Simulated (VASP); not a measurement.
# Hg (Fm-3m) in VASP: a series of runs

Runs on Hg. Level: PBEsol. Tasks: single point, relaxation of cell and atoms.

Program: VASP 6.6.1. These are calculated values, not measurements. Logs are shortened: lines on timing, memory, paths and dates and some standing lists are left out, and cuts for length are marked.

### Step 1. The cell of the first run

Symmetry: Fm-3m, No. 225, cubic system. The conventional cell has a = 4.002 Å, b = 4.002 Å, c = 4.002 Å, α = 90.00°, β = 90.00°, γ = 90.00°. Within 3.7 Å of Hg (site symmetry m-3m) lie 12 Hg at 2.83 Å.

### Step 2. Single point, PBEsol

File INCAR:

```
SYSTEM = Hg
  PREC = Accurate
  ENCUT = 520
  EDIFF = 1E-6
  ISMEAR = 0
  SIGMA = 0.1
  LREAL = .False.
  LASPH = .True.
  NELM = 80
  ALGO = Normal
  ISIF = 2
  LWAVE = .False.
  LCHARG = .False.
  GGA = PS
  NBANDS = 12
```

File KPOINTS:

```
regular mesh
0
Gamma
  8 8 8
  0 0 0
```

File POSCAR:

```
Hg
1.0
    0.0000000000      2.0011941402      2.0011941402
    2.0011941402      0.0000000000      2.0011941402
    2.0011941402      2.0011941402      0.0000000000
Hg
1
Direct
    0.0000000000      0.0000000000      0.0000000000
```

Potentials or basis: VASP PAW PBE potentials, release 64 (Hg).

Run with:

```bash
cat potpaw_PBE.64/Hg/POTCAR > POTCAR
mpirun -np 1 vasp_std > vasp.out
```

OUTCAR:

```text
SYSTEM = Hg
   PREC = Accurate
   ENCUT = 520
   EDIFF = 1E-6
   ISMEAR = 0
   LREAL = .False.
   LASPH = .True.
   NELM = 80
   ISIF = 2
   GGA = PS

 ion  position               nearest neighbor table
   1  0.000  0.000  0.000-

  LATTYP: Found a face centered cubic cell.
 ALAT       =     4.0023882804

  Lattice vectors:

 A1 = (   0.0000000000,   2.0011941402,   2.0011941402)
 A2 = (   2.0011941402,   0.0000000000,   2.0011941402)
 A3 = (   2.0011941402,   2.0011941402,   0.0000000000)

Analysis of symmetry for initial positions (statically):
=====================================================================
 Subroutine PRICEL returns:
 Original cell was already a primitive cell.

 Routine SETGRP: Setting up the symmetry group for a
 face centered cubic supercell.

 Subroutine GETGRP returns: Found 48 space group operations
 (whereof 48 operations were pure point group operations)
 out of a pool of 48 trial point group operations.

The static configuration has the point symmetry O_h .

Analysis of symmetry for dynamics (positions and initial velocities):
=====================================================================
 Subroutine PRICEL returns:
 Original cell was already a primitive cell.

 Routine SETGRP: Setting up the symmetry group for a
 face centered cubic supercell.

 Subroutine GETGRP returns: Found 48 space group operations
 (whereof 48 operations were pure point group operations)
 out of a pool of 48 trial point group operations.

The dynamic configuration has the point symmetry O_h .

 Subroutine INISYM returns: Found 48 space group operations
 (whereof 48 operations are pure point group operations),
 and found     1 'primitive' translations

----------------------------------------------------------------------------------------

                                     Primitive cell

  volume of cell :      16.0287

  direct lattice vectors                    reciprocal lattice vectors
     0.000000000  2.001194140  2.001194140    -0.249850822  0.249850822  0.249850822
     2.001194140  0.000000000  2.001194140     0.249850822 -0.249850822  0.249850822
     2.001194140  2.001194140  0.000000000     0.249850822  0.249850822 -0.249850822

  length of vectors
     2.830115894  2.830115894  2.830115894     0.432754317  0.432754317  0.432754317

  position of ions in fractional coordinates (direct lattice)
     0.000000000  0.000000000  0.000000000

  ion indices of the primitive-cell ions
   primitive index   ion index
                 1           1

----------------------------------------------------------------------------------------

 KPOINTS: regular mesh

Automatic generation of k-mesh.
 Grid dimensions read from file:
 generate k-points for:    8    8    8

 Generating k-lattice:

  Cartesian coordinates                     Fractional coordinates (reciprocal lattice)
    -0.031231353  0.031231353  0.031231353     0.125000000  0.000000000  0.000000000
     0.031231353 -0.031231353  0.031231353     0.000000000  0.125000000  0.000000000
     0.031231353  0.031231353 -0.031231353     0.000000000  0.000000000  0.125000000

  Length of vectors
     0.054094290  0.054094290  0.054094290

  Shift w.r.t. Gamma in fractional coordinates (k-lattice)
     0.000000000  0.000000000  0.000000000

 Subroutine IBZKPT returns following result:
 ===========================================

 Found     29 irreducible k-points:

 Following reciprocal coordinates:
            Coordinates               Weight
  0.000000  0.000000  0.000000      1.000000
  0.125000  0.000000  0.000000      8.000000
  0.250000  0.000000  0.000000      8.000000
  0.375000  0.000000  0.000000      8.000000
  0.500000  0.000000  0.000000      4.000000
  0.125000  0.125000  0.000000      6.000000
[... 16 lines left out ...]
  0.500000  0.250000  0.125000     48.000000
 -0.375000  0.250000  0.125000     24.000000
 [... further k-points ...]
   k-points           NKPTS =     29   k-points in BZ     NKDIM =     29   number of bands    NBANDS=     12
   number of dos      NEDOS =    301   number of ions     NIONS =      1
   total plane-waves  NPLWV =  13824
   dimension x,y,z NGX =    24 NGY =   24 NGZ =   24
   dimension x,y,z NGXF=    48 NGYF=   48 NGZF=   48
   ions per type =               1
   NGX,Y,Z   is equivalent  to a cutoff of  14.10, 14.10, 14.10 a.u.
   NGXF,Y,Z  is equivalent  to a cutoff of  28.20, 28.20, 28.20 a.u.
 SYSTEM =  Hg
   PREC   = accura    normal or accurate (medium, high low for compatibility)
   ISTART =      0    job   : 0-new  1-cont  2-samecut
   ICHARG =      2    charge: 1-file 2-atom 10-const
   ISPIN  =      1    spin polarized calculation?
   LNONCOLLINEAR =      F non collinear calculations
   LSORBIT =      F    spin-orbit coupling
   LASPH  =      T    aspherical Exc in radial PAW
   ENCUT  =  520.0 eV  38.22 Ry    6.18 a.u.   5.26  5.26  5.26*2*pi/ulx,y,z
   NELM   =     80;   NELMIN=  2; NELMDL= -5     # of ELM steps
   EDIFF  = 0.1E-05   stopping-criterion for ELM
   LREAL  =      F    real-space projection
   EDIFFG = 0.1E-04   stopping-criterion for IOM
   NSW    =      0    number of steps for IOM
   IBRION =     -1    ionic relax: 0-MD 1-quasi-New 2-CG
   NFREE  =      0    steps in history (QN), initial steepest desc. (CG)
   ISIF   =      2    stress and relaxation
   ISYM   =      2    0-nonsym 1-usesym 2-fastsym
   POTIM  = 0.5000    time-step for ionic-motion
   TEBEG  =    0.0;   TEEND  =   0.0 temperature during run
   PSTRESS=    0.0 pullay stress
   NELECT =      12.0000    total number of electrons
   NUPDOWN=      -1.0000    fix difference up-down
   EMIN   =  10.00;   EMAX   =-10.00  energy-range for DOS
   EFERMI =   0.00;   METHOD = LEGACY
   ISMEAR =     0;   SIGMA  =   0.10  broadening in eV -4-tet -1-fermi 0-gaus
   EFERMI_NEDOS =   21; number of points for ismear=-14 and -15
   IALGO  =     38    algorithm
   IMIX   =      4    mixing-type and parameters
     AMIX     =   0.40;   BMIX     =  1.00
     AMIX_MAG =   1.60;   BMIX_MAG =  1.00
  volume/ion in A,a.u.               =      16.03       108.17
  Fermi-wavevector in a.u.,A,eV,Ry     =   1.486515  2.809106 30.065168  2.209727
  Thomas-Fermi vector in A             =   2.599792
   LORBIT       =      0    0 simple, 1 ext, 2 COOP (PROOUT), +10 PAW based schemes
   GGA     = PS    functional components
   LHFCALC =     F    Hartree Fock is set to
   AEXX    =    0.0000 exact exchange contribution
   IVDW    =     0    specifies the selected vdW correction
   LEPSILON=     F    determine dielectric tensor
   LRPA    =     F    only Hartree local field effects (RPA)
 non-spin polarized calculation
 Gauss-broadening in eV      SIGMA  =   0.10
  energy-cutoff  :      520.00
  volume of cell :       16.03
 maximum number of plane-waves:       445
 NGX is ok and might be reduce to    24
   NGX = 11   NGY = 11   NGZ = 11

 number of electron      12.0000002 magnetization

 Free energy of the ion-electron system (eV)
  ---------------------------------------------------
  ext. energy  EPLUGINS =         0.00000000
  ---------------------------------------------------
  free energy    TOTEN  =         0.29077948 eV

  energy without entropy =        0.29195796  energy(sigma->0) =        0.29136872

 E-fermi :   6.6819     XC(G=0): -13.2756

 val. band max:        6.5086652943   @ k =  -0.3750   0.3750   0.1250
 cond. band min:       6.7426866135   @ k =  -0.3750   0.5000   0.1250
 fundamental gap:      0.2340213192
 Fermi energy:         6.6819286188

 k-point     1 :       0.0000    0.0000    0.0000
  band No.  band energies     occupation
      1      -6.5027      2.00000
      2      -2.2362      2.00000
      3      -2.2362      2.00000
      4      -2.2362      2.00000
      5      -0.8362      2.00000
      6      -0.8362      2.00000
      7      20.4736      0.00000
      8      24.2608      0.00000
      9      24.2608      0.00000
     10      24.2608      0.00000
     11      28.6068      0.00000
     12      32.3254      0.00000

 k-point     2 :       0.1250    0.0000    0.0000
  band No.  band energies     occupation
      1      -5.9576      2.00000
      2      -2.3512      2.00000
      3      -2.0774      2.00000
      4      -2.0774      2.00000
      5      -0.8820      2.00000
      6      -0.8820      2.00000
      7      20.2667      0.00000
      8      21.4863      0.00000
      9      24.6120      0.00000
     10      24.6120      0.00000
     11      28.5304      0.00000
     12      30.9016      0.00000

 k-point     3 :       0.2500    0.0000    0.0000
  band No.  band energies     occupation
      1      -4.7810      2.00000
      2      -2.1095      2.00000
      3      -1.9661      2.00000
      4      -1.9661      2.00000
      5      -0.6568      2.00000
      6      -0.6568      2.00000
      7      15.2452      0.00000
      8      21.2562      0.00000
      9      24.6759      0.00000
     10      24.6759      0.00000
     11      27.4852      0.00000
     12      28.8976      0.00000

 k-point     4 :       0.3750    0.0000    0.0000
  band No.  band energies     occupation
      1      -4.4264      2.00000
      2      -2.1532      2.00000
      3      -2.1532      2.00000
      4      -0.0296      2.00000
      5      -0.0296      2.00000
      6       0.1077      2.00000
      7       9.8227      0.00000
      8      20.1680      0.00000
      9      23.1460      0.00000
     10      23.1460      0.00000
     11      28.9467      0.00000
     12      28.9467      0.00000

 k-point     5 :       0.5000    0.0000    0.0000
  band No.  band energies     occupation
      1      -4.4755      2.00000
      2      -2.2603      2.00000
      3      -2.2603      2.00000
      4       0.2960      2.00000
      5       0.2960      2.00000
      6       2.8139      2.00000
      7       6.1345      2.00000
      8      19.6615      0.00000
      9      22.2868      0.00000
     10      22.2868      0.00000
     11      29.2272      0.00000
     12      29.2272      0.00000
[... 228 lines left out ...]
      1      -4.3178      2.00000
      2      -4.1385      2.00000
      3       0.2447      2.00000
      4       0.5993      2.00000
      5       0.5993      2.00000
      6       4.8607      2.00000
      7       9.1220      0.00000
      8      14.5041      0.00000
      9      14.5041      0.00000
     10      21.3511      0.00000
     11      23.6700      0.00000
     12      35.8559      0.00000

 k-point    22 :       0.3750    0.2500    0.1250
  band No.  band energies     occupation
      1      -3.6954      2.00000
      2      -3.0336      2.00000
      3      -2.1438      2.00000
      4      -1.0554      2.00000
      5      -0.8900      2.00000
      6       0.5731      2.00000
      7      15.5146      0.00000
      8      17.1014      0.00000
      9      21.0372      0.00000
     10      24.5281      0.00000
     11      25.6480      0.00000
     12      29.8859      0.00000

 k-point    23 :       0.5000    0.2500    0.1250
  band No.  band energies     occupation
      1      -3.4712      2.00000
      2      -2.5923      2.00000
      3      -2.2673      2.00000
      4      -1.1965      2.00000
      5      -0.1204      2.00000
      6       2.7374      2.00000
      7      10.7631      0.00000
      8      16.0336      0.00000
      9      18.7930      0.00000
     10      23.8158      0.00000
     11      28.0345      0.00000
     12      31.3047      0.00000

 k-point    24 :      -0.3750    0.2500    0.1250
  band No.  band energies     occupation
      1      -3.5352      2.00000
      2      -2.7821      2.00000
      3      -1.5971      2.00000
      4      -1.4183      2.00000
      5       0.1817      2.00000
      6       6.0812      2.00000
      7       6.3292      2.00000
      8      16.3069      0.00000
      9      17.4718      0.00000
     10      23.1247      0.00000
     11      29.1024      0.00000
     12      33.1466      0.00000

 [... further k-points ...]

------------------------ aborting loop because EDIFF is reached ----------------------------------------

  FORCE on cell =-STRESS in cart. coord.  units (eV):
  Direction    XX          YY          ZZ          XY          YZ          ZX
  --------------------------------------------------------------------------------------
  -------------------------------------------------------------------------------------
  Total        5.7558597      5.7558597      5.7558597      0.0000000      0.0000000      0.0000000
  in kB      575.3380783    575.3380783    575.3380783      0.0000000      0.0000000      0.0000000
  external PRESSURE =     575.3380783 kB  Pullay stress =       0.0000000 kB

 VOLUME and BASIS-vectors are now :
 -----------------------------------------------------------------------------
  energy-cutoff  :      520.00
  volume of cell :       16.03
      direct lattice vectors                 reciprocal lattice vectors
     0.000000000  2.001194140  2.001194140    -0.249850822  0.249850822  0.249850822
     2.001194140  0.000000000  2.001194140     0.249850822 -0.249850822  0.249850822
     2.001194140  2.001194140  0.000000000     0.249850822  0.249850822 -0.249850822

 POSITION                                       TOTAL-FORCE (eV/Angst)
 -----------------------------------------------------------------------------------
      0.00000      0.00000      0.00000         0.000000     -0.000000      0.000000
 -----------------------------------------------------------------------------------
    total drift:                               -0.000000     -0.000000     -0.000000

  FREE ENERGIE OF THE ION-ELECTRON SYSTEM (eV)
  ---------------------------------------------------
  free  energy   TOTEN  =         0.2907794826 eV

  energy  without entropy=        0.2919579617  energy(sigma->0) =        0.29136872
```

Run time: 3 s. Hardware: 1 thread of Intel Xeon 6975P-C (Granite Rapids), shared host; peak memory 0.13 GiB.

Results:

* Free energy: 0.2908 eV
* Pressure: 57.5 GPa
* Band gap on the k mesh: zero (band 6 reaches 8.37 eV, above the bottom of band 7 at 6.13 eV)

Levels at points of the mesh, in eV from the Fermi level:
```csv
k point,band 2,band 3,band 4,band 5,band 6,band 7,band 8,band 9,band 10,band 11
"(0.00, 0.00, 0.00)",-8.92,-8.92,-8.92,-7.52,-7.52,13.79,17.58,17.58,17.58,21.92
"(0.50, 0.00, 0.00)",-8.94,-8.94,-6.39,-6.39,-3.87,-0.55,12.98,15.60,15.60,22.55
"(0.50, 0.50, 0.00)",-10.82,-6.44,-6.08,-6.08,-1.82,2.44,7.82,7.82,14.67,16.99
```

Caveat: the PAW data sets were made with another functional, which shifts forces and pressure a little; spin-orbit coupling is left out, which moves the levels of the heavy elements.

### Step 3. Single point, PBEsol

This run uses another cell than the first one, of 23.36 Å³/atom, 1.458 times its volume.

File INCAR:

```
PREC = Accurate
ENCUT = 520
EDIFF = 1E-6
ISMEAR = 0
SIGMA = 0.1
LREAL = False
LASPH = True
NELM = 100
ALGO = Fast
ISIF = 2
LWAVE = False
LCHARG = True
GGA = PS
LELF = True
LVHAR = True
NBANDS = 12
```

File KPOINTS:

```
Automatic mesh
0
Gamma
  8 8 8
```

File POSCAR:

```
Hg
1.0
    0.0000000000      2.2690219918      2.2690219918
    2.2690219918      0.0000000000      2.2690219918
    2.2690219918      2.2690219918      0.0000000000
Hg
1
Direct
    0.0000000000      0.0000000000      0.0000000000
```

Potentials or basis: VASP PAW PBE potentials, release 64 (Hg).

Run with:

```bash
cat potpaw_PBE.64/Hg/POTCAR > POTCAR
mpirun -np 1 vasp_std > vasp.out
```

It took 3.1 s on 1 thread of Intel Xeon 6975P-C (Granite Rapids), shared host; peak memory 0.14 GiB.

The run converged. Its results:

```yaml
Free_energy: -0.5330 eV
Pressure: 0.5 GPa
Band_gap_on_the_k_mesh: zero (band 6 reaches 3.05 eV, above the bottom of band 7 at 1.04 eV)
```

Levels at points of the mesh, in eV from the Fermi level:
| k point | band 4 | band 5 | band 6 | band 7 | band 8 | band 9 |
| --- | --- | --- | --- | --- | --- | --- |
| (0.00, 0.00, 0.00) | -6.96 | -6.31 | -6.31 | 13.59 | 14.84 | 14.84 |
| (0.50, 0.00, 0.00) | -5.76 | -5.76 | -1.67 | -1.55 | 12.53 | 12.53 |
| (0.50, 0.50, 0.00) | -5.61 | -5.61 | -0.24 | 0.55 | 7.00 | 7.00 |

Caveat: the PAW data sets were made with another functional, which shifts forces and pressure a little; spin-orbit coupling is left out, which moves the levels of the heavy elements.

### Step 4. Relaxation of cell and atoms, PBEsol

File INCAR:

```
SYSTEM = Hg
ALGO = Normal
EDIFF = 1E-6
EDIFFG = -0.05
ENCUT = 600
GGA = PS
IBRION = 2
ISIF = 3
ISMEAR = 0
LASPH = .TRUE.
LCHARG = .FALSE.
LREAL = .FALSE.
LWAVE = .FALSE.
NELM = 80
NSW = 80
PREC = Accurate
SIGMA = 0.1
```

File KPOINTS:

```
k-points
0
G
  8 8 8
  0 0 0
```

File POSCAR:

```
Hg
1.0
    0.0000000000      2.0011941402      2.0011941402
    2.0011941402      0.0000000000      2.0011941402
    2.0011941402      2.0011941402      0.0000000000
Hg
1
Direct
    0.0000000000      0.0000000000      0.0000000000
```

Run with:

```bash
cat potpaw_PBE.64/Hg/POTCAR > POTCAR
mpirun -np 1 vasp_std > vasp.out
```

It took 6.7 s on 1 thread of Intel Xeon 6975P-C (Granite Rapids), shared host; peak memory 0.14 GiB.

It converged, with:

```yaml
Free_energy: -0.5292 eV
Relaxed_volume: 23.54 Å³/atom
Relaxed_cell: a = 3.217 Å, b = 3.217 Å, c = 3.217 Å, α = 60.00°, β = 60.00°, γ = 60.00°
Space_group_after_relaxing_to_0.05_Å: Fm-3m (No. 225)
Energy_gained_by_relaxing: 820.0 meV/atom
Ionic_steps: 3
Pressure_after_relaxing: 0.3 GPa
Band_gap_on_the_k_mesh: zero (band 6 reaches 2.96 eV, above the bottom of band 7 at 0.97 eV)
```

The path:
| step | energy change (eV) | largest force (eV/Å) | pressure (GPa) | volume (Å³) |
| --- | --- | --- | --- | --- |
| 1 | 0.0000 | 0.0000 | 57.65 | 16.03 |
| 2 | -0.6897 | 0.0000 | -2.79 | 33.48 |
| 3 | -0.8200 | 0.0000 | 0.31 | 23.54 |

Final structure:
```cif
data_structure
_symmetry_space_group_name_H-M 'P 1'
_symmetry_Int_Tables_number 1
_cell_length_a 3.2169
_cell_length_b 3.2169
_cell_length_c 3.2169
_cell_angle_alpha 60.000
_cell_angle_beta 60.000
_cell_angle_gamma 60.000
_cell_volume 23.54
loop_
_atom_site_label
_atom_site_type_symbol
_atom_site_fract_x
_atom_site_fract_y
_atom_site_fract_z
_atom_site_occupancy
Hg1 Hg 0.00000 0.00000 0.00000 1
```

Levels at points of the mesh, in eV from the Fermi level:
| k point | band 2 | band 3 | band 4 | band 5 | band 6 | band 7 | band 8 | band 9 | band 10 |
| --- | --- | --- | --- | --- | --- | --- | --- | --- | --- |
| (0.00, 0.00, 0.00) | -6.94 | -6.94 | -6.94 | -6.29 | -6.29 | 13.57 | 14.78 | 14.78 | 14.78 |
| (0.50, 0.00, 0.00) | -6.94 | -6.94 | -5.74 | -5.74 | -1.63 | -1.56 | 12.47 | 12.47 | 18.14 |
| (0.50, 0.50, 0.00) | -7.83 | -5.78 | -5.60 | -5.60 | -0.21 | 0.52 | 6.98 | 6.98 | 11.44 |

Caveat: the volume moved by over 15 % at a fixed basis, so the end points are rough; the PAW data sets were made with another functional, which shifts forces and pressure a little; spin-orbit coupling is left out, which moves the levels of the heavy elements.

### Step 5. Overview

```csv
task,cell,cutoff (eV),gap on the mesh (eV),pressure (GPa)
single point,"a = 2.830 Å, angles 60.0°, 1 atom",520,none,57.5
single point,"a = 3.209 Å, angles 60.0°, 1 atom",520,none,0.5
relaxation of cell and atoms,"relaxed from a = 2.830 Å, angles 60.0°, 1 atom",600,none,0.3
```

Alike in all rows: level PBEsol; potentials or basis VASP PAW PBE potentials, release 64 (Hg); no spin polarisation; k mesh 8 × 8 × 8; smearing gaussian 0.1 eV.

Caveats: the PAW data sets were made with another functional, which shifts forces and pressure a little; spin-orbit coupling is left out, which moves the levels of the heavy elements; the volume moved by over 15 % at a fixed basis, so the end points are rough (some runs).

Total energies depend on the potentials used, so only differences within one code and one set of settings carry meaning.
